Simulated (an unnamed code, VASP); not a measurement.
# Two plane-wave programs on ScAl3N4

The input INCAR:

```
PREC     = Accurate       # precision mode
ENCUT    = 600            # plane-wave cutoff, eV
EDIFF    = 1E-6           # SCF threshold, eV
ISMEAR   = 0              # smearing method
SIGMA    = 0.1            # smearing width, eV
LREAL    = Auto         
LASPH    = T              # aspherical terms in the spheres
NELM     = 100            # most SCF steps
ALGO     = Normal         # electronic algorithm
ISIF     = 3              # what is computed and relaxed
LWAVE    = F              # write WAVECAR
LCHARG   = F              # write CHGCAR
GGA      = PS             # functional
IBRION   = 2              # ionic algorithm
NSW      = 100            # ionic steps
EDIFFG   = -0.05          # ionic threshold
```

KPOINTS

```
Automatic mesh
0
Gamma
  4 4 4
```

File POSCAR:

```
ScAl3N4
1.0
    4.8322500000     -2.7899008383      0.0000000000
   -3.2215000000      0.0000000000     -5.0615000000
    3.2215000000      5.5798016766      0.0000000000
Sc Al N
2 6 8
Direct
    0.3333333300      0.0000000000      0.0000000000
    0.9166666700      0.5000000000      0.1250000000
    0.8333333300      0.0000000000      0.2500000000
    0.3333333300      0.0000000000      0.5000000000
    0.8333333300      0.0000000000      0.7500000000
    0.4166666700      0.5000000000      0.3750000000
    0.9166666700      0.5000000000      0.6250000000
    0.4166666700      0.5000000000      0.8750000000
    0.6423333300      0.6180000000      0.1545000000
    0.1423333300      0.6180000000      0.4045000000
    0.6423333300      0.6180000000      0.6545000000
    0.1423333300      0.6180000000      0.9045000000
    0.7256666700      0.1180000000      0.0295000000
    0.2256666700      0.1180000000      0.2795000000
    0.7256666700      0.1180000000      0.5295000000
    0.2256666700      0.1180000000      0.7795000000
```

Input for the unnamed code:

```yaml
crystal:
  lattice:
    - [4.83225, -2.7899008383, 0.0]
    - [-3.2215, 0.0, -5.0615]
    - [3.2215, 5.5798016766, 0.0]
  atoms:
    - { symbol: Sc, position: [0.33333333, 0.0, 0.0] }
    - { symbol: Al, position: [0.83333333, 0.0, 0.25] }
    - { symbol: Al, position: [0.33333333, 0.0, 0.5] }
    - { symbol: Al, position: [0.83333333, 0.0, 0.75] }
    - { symbol: Sc, position: [0.91666667, 0.5, 0.125] }
    - { symbol: Al, position: [0.41666667, 0.5, 0.375] }
    - { symbol: Al, position: [0.91666667, 0.5, 0.625] }
    - { symbol: Al, position: [0.41666667, 0.5, 0.875] }
    - { symbol: "N", position: [0.64233333, 0.618, 0.1545] }
    - { symbol: "N", position: [0.14233333, 0.618, 0.4045] }
    - { symbol: "N", position: [0.64233333, 0.618, 0.6545] }
    - { symbol: "N", position: [0.14233333, 0.618, 0.9045] }
    - { symbol: "N", position: [0.72566667, 0.118, 0.0295] }
    - { symbol: "N", position: [0.22566667, 0.118, 0.2795] }
    - { symbol: "N", position: [0.72566667, 0.118, 0.5295] }
    - { symbol: "N", position: [0.22566667, 0.118, 0.7795] }
basis:
  ecutwfc: 420
kpoints:
  mp_grid: { grid: [4, 4, 4] }
hamiltonian:
  xc: pbesol
  pseudopotentials: { kind: paw, paw: { folder: soft_1 } }
scf:
  occupations: { method: gaussian, width: 0.1 }
output:
  forces: true
  stress: true
  eigenvalues: true
relax:
  adjacent_minimum: "off"
  f_tol: 0.05
  max_steps: 80
  cell: { stress_tol: 0.5 }
```

Alike in both runs: task relaxation of cell and atoms; functional PBEsol; k mesh 4 × 4 × 4; occupations gaussian, width 0.1 eV; no spin polarisation.

|  | VASP | unnamed code |
| --- | --- | --- |
| version | VASP 6.6.1 | unnamed code |
| potentials or method | VASP PAW PBE potentials, release 64 (Sc_sv, Al, N) | scalar-relativistic, plane waves, PAW |
| plane-wave cutoff (eV) | 600 | 420 |
| valence electrons in the cell | 80 | 80 |

|  | VASP | unnamed code | unnamed code less VASP |
| --- | --- | --- | --- |
| gap on the k mesh at the Fermi level, each at its own relaxed structure (eV) | 3.37 | 3.39 | +0.018 |
| relaxed volume (Å³/atom) | 11.21 | 11.21 | -0.005 |

VASP's potentials were made for PBE, not for PBEsol, and the unnamed code warns of the same on its side.

Run times:

- unnamed code: 22 s of wall time on 8 threads of an Intel Xeon Platinum 8488C (Sapphire Rapids), started by `dft run input.yaml --threads 8 --pin off --max-ram 24576MiB --backend cpu --events-out ev --progress --plain --runs-dir out`.

Each time is that of a single run on a host shared with other jobs, which can slow it. The unnamed code's time covers its whole relaxation, of 6 steps. The unnamed code was a development build.
